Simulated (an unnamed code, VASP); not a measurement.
## Two plane-wave programs on Cu

```
CELL_PARAMETERS angstrom
0.00000 1.67432 1.85599
1.67432 0.00000 1.85599
1.67432 1.67432 0.00000
ATOMIC_POSITIONS crystal
Cu 0.00000 0.00000 0.00000
```

Alike in both runs: task single point; functional PBEsol; k mesh 24 × 24 × 24; occupations gaussian, width 0.15 eV; no spin polarisation.

```csv
,VASP,unnamed code
version,VASP 6.6.1,unnamed code
potentials or method,"VASP PAW PBE potentials, release 64 (Cu)","scalar-relativistic, plane waves, PAW"
plane-wave cutoff (eV),520,520
valence electrons in the cell,11,19
```

|  | VASP | unnamed code | unnamed code less VASP |
| --- | --- | --- | --- |
| gap on the k mesh at the Fermi level (eV) | none | none | - |
| pressure (GPa) | 19.3 | 17.9 | -1.35 |
| traceless stress, the component that is largest in VASP (GPa) | -7.78 | -7.80 | -0.023 |

VASP's potentials were made for PBE, not for PBEsol, and the unnamed code warns of the same on its side. A gap of «none» marks a metal or a gap that the smearing closes. With one functional, cell and mesh, what is left measures potentials, basis and numerics. VASP's potentials hold 11 valence electrons a cell and the unnamed code's 19, so a difference there can come from the potentials and not from the codes.

Time and hardware:

|  | VASP | unnamed code |
| --- | --- | --- |
| wall time | not given | 24 s |
| run on | 1 core | 1 thread |
| processor | Intel Xeon 8259CL | Arm Neoverse N1 |
| launch command | `mpirun -np 1 vasp_std > vasp.out` | `dft run input.yaml --threads 1 --pin off --max-ram 2048MiB --backend cpu --events-out ev --progress --plain --runs-dir out` |

Each time is that of a single run on a shared host, so it is rough. A run may also have computed things that aren't shown. The unnamed code was a development build. These times show the scale of the cost.
